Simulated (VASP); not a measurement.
# Ge: single point with PBEsol

Crystal: Ge.

```
CELL_PARAMETERS angstrom
0.00000 2.82877 2.89949
2.82877 0.00000 2.89949
2.82877 2.82877 0.00000
ATOMIC_POSITIONS crystal
Ge 0.50000 0.50000 0.50000
Ge 0.75000 0.75000 0.75000
```

This cell differs from its parent crystal: strain +0.000 along x and y, +0.025 along z.

| Item | Value |
| --- | --- |
| Program | VASP 6.6.1 |
| Task | single point |
| Functional | PBEsol |
| Potentials or basis | VASP PAW PBE potentials, release 64 (Ge_d) |
| Cutoff | 520 eV |
| k mesh | 14 × 14 × 14 |
| Occupations | gaussian, width 0.15 eV |
| Spin | no spin polarisation |

* Pressure: -1.4 GPa
* Band gap on the k mesh: zero (bands 14 and 15 overlap by 0.03 eV)

Stress tensor (GPa, compression positive):
```
-0.78  0.00  0.00
 0.00 -0.78  0.00
 0.00  0.00 -2.56
```

Levels at points of the mesh, in eV from the Fermi level:
```
           k point  band 10  band 11  band 12  band 13  band 14  band 15  band 16  band 17  band 18  band 19
(0.00, 0.00, 0.00)   -24.50   -12.63    -0.25    -0.15     0.05     0.05     2.47     2.47     2.58     6.14
(0.50, 0.00, 0.00)   -24.47   -10.59    -7.53    -1.50    -1.28     0.02     3.62     3.76     6.94    10.22
(0.50, 0.50, 0.00)   -24.46    -8.90    -8.90    -2.91    -2.91     0.81     0.81     9.25     9.25    11.18
(0.50, 0.00, 0.50)   -24.47    -8.79    -8.79    -3.08    -3.08     0.62     0.62     9.24     9.24    11.23
```

Wall time 75 s on 1 thread of Intel(R) Xeon(R) 6975P-C (Granite Rapids), on a shared host, peak memory 0.31 GiB.

Caveat: the cell differs from its parent crystal (strain +0.000 along x and y, +0.025 along z); semilocal functionals underestimate gaps, and a narrow one can read as zero; the PAW data sets were made with another functional, which shifts forces and pressure a little.
